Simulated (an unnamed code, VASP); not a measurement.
# Two plane-wave programs on Tl

INCAR

```
SYSTEM = Tl
  ALGO = Normal
  EDIFF = 1E-7
  EDIFFG = -0.01
  ENCUT = 600
  GGA = RP
  IBRION = 2
  ISIF = 3
  ISMEAR = -1
  LASPH = .True.
  LCHARG = .False.
  LREAL = .False.
  LWAVE = .False.
  NELM = 80
  NSW = 80
  PREC = Accurate
  SIGMA = 0.1
```

Contents of KPOINTS:

```
k-points
0
Gamma
  4 4 4
  0 0 0
```

POSCAR

```
Tl
1.0
    6.0758676049      0.0000000000      0.0000000000
    0.0000000000      6.0758676049      0.0000000000
    0.0000000000      0.0000000000      6.0758676049
Tl
8
Direct
    0.0000000000      0.0000000000      0.0000000000
    0.5000000000      0.5000000000      0.5000000000
    0.2500000000      0.0000000000      0.5000000000
    0.7500000000      0.0000000000      0.5000000000
    0.5000000000      0.2500000000      0.0000000000
    0.5000000000      0.7500000000      0.0000000000
    0.0000000000      0.5000000000      0.2500000000
    0.0000000000      0.5000000000      0.7500000000
```

Input for the unnamed code:

```yaml
crystal:
  lattice:
    - [6.0758676049, 0.0, 0.0]
    - [0.0, 6.0758676049, 0.0]
    - [0.0, 0.0, 6.0758676049]
  atoms:
    - { symbol: Tl, position: [0.0, 0.0, 0.0] }
    - { symbol: Tl, position: [0.5, 0.5, 0.5] }
    - { symbol: Tl, position: [0.25, 0.0, 0.5] }
    - { symbol: Tl, position: [0.75, 0.0, 0.5] }
    - { symbol: Tl, position: [0.5, 0.25, 0.0] }
    - { symbol: Tl, position: [0.5, 0.75, 0.0] }
    - { symbol: Tl, position: [0.0, 0.5, 0.25] }
    - { symbol: Tl, position: [0.0, 0.5, 0.75] }
hamiltonian:
  xc: rpbe
  pseudopotentials:
    kind: paw
    paw:
      Tl: "pseudopotentials/Tl.paw"
basis:
  ecutwfc: 420
  fft_grid_basis: typed
kpoints:
  mp_grid: { grid: [4, 4, 4], shift: [0, 0, 0] }
magnetization:
  spin_polarized: false
scf:
  occupations: { method: fermi_dirac, width: 0.1 }
relax:
  max_steps: 60
  f_tol: 0.01
  cell: {}
```

Alike in both runs: task relaxation of cell and atoms; functional RPBE; k mesh 4 × 4 × 4; occupations fermi-dirac, width 0.1 eV; no spin polarisation.

```csv
,VASP,unnamed code
version,VASP 6.6.1,unnamed code
potentials or method,"VASP PAW PBE potentials, release 64 (Tl_d), cutoff 600 eV","plane waves (420 eV) with PAW, scalar-relativistic"
valence electrons in the cell,104,104
```

|  | VASP | unnamed code | unnamed code less VASP |
| --- | --- | --- | --- |
| relaxed volume (Å³/atom) | 33.91 | 34.03 | +0.126 |
| relaxed cell length with the largest relative difference (Å) | 6.473 | 6.481 | +0.0080 |

VASP's potentials were made for PBE, not for RPBE.

Spin-orbit coupling is off throughout. Noted on VASP's run: the volume moved by over 15 %.

Run times:

- unnamed code: 10 s of wall time on 4 threads of an Arm Neoverse V1, started by `dft run input.yaml --threads 4 --pin off --max-ram 8192MiB --backend cpu --events-out ev --progress --plain --runs-dir out`.

Each time is that of a single run on a shared host, so it is rough. The unnamed code's time covers its whole relaxation, of 5 steps. The unnamed code was a development build.
